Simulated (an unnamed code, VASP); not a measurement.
## One calculation of TiNi, two programs

```xyz
2
Lattice="3.0472 0.0000 0.0000 0.0000 3.0472 0.0000 0.0000 0.0000 3.0472" Properties=species:S:1:pos:R:3 pbc="T T T"
Ti    1.5236    1.5236    1.5236
Ni    0.0000    0.0000    0.0000
```

Alike in both runs: task single point; functional r2SCAN; k mesh 14 × 14 × 14; occupations gaussian, width 0.1 eV; no spin polarisation.

|  | VASP | unnamed code |
| --- | --- | --- |
| version | VASP 6.6.1 | unnamed code |
| potentials or method | VASP PAW PBE potentials, release 64 (Ti_sv, Ni) | scalar-relativistic, plane waves, PAW |
| plane-wave cutoff (eV) | 520 | 500 |
| valence electrons in the cell | 22 | 30 |

```csv
,VASP,unnamed code,unnamed code less VASP
gap on the k mesh at the Fermi level (eV),none,none,-
pressure (GPa),-8.6,-9.0,-0.36
```

VASP's potentials were made for PBE, not for r2SCAN. A gap of «none» marks a metal or a gap that the smearing closes. VASP's potentials hold 22 valence electrons a cell and the unnamed code's 30, so a difference there can come from the potentials and not from the codes.

Time and hardware:

- unnamed code: 25 s of wall time on 1 thread of an Intel Xeon at 2.5 GHz (Skylake/Cascade Lake), started by `dft run input.yaml --threads 1 --pin off --max-ram 2560MiB --backend cpu --events-out ev --progress --plain --runs-dir out`.

Each run was timed once on a shared host, so it is rough. A run may also have computed things that aren't shown. The unnamed code was a development build.
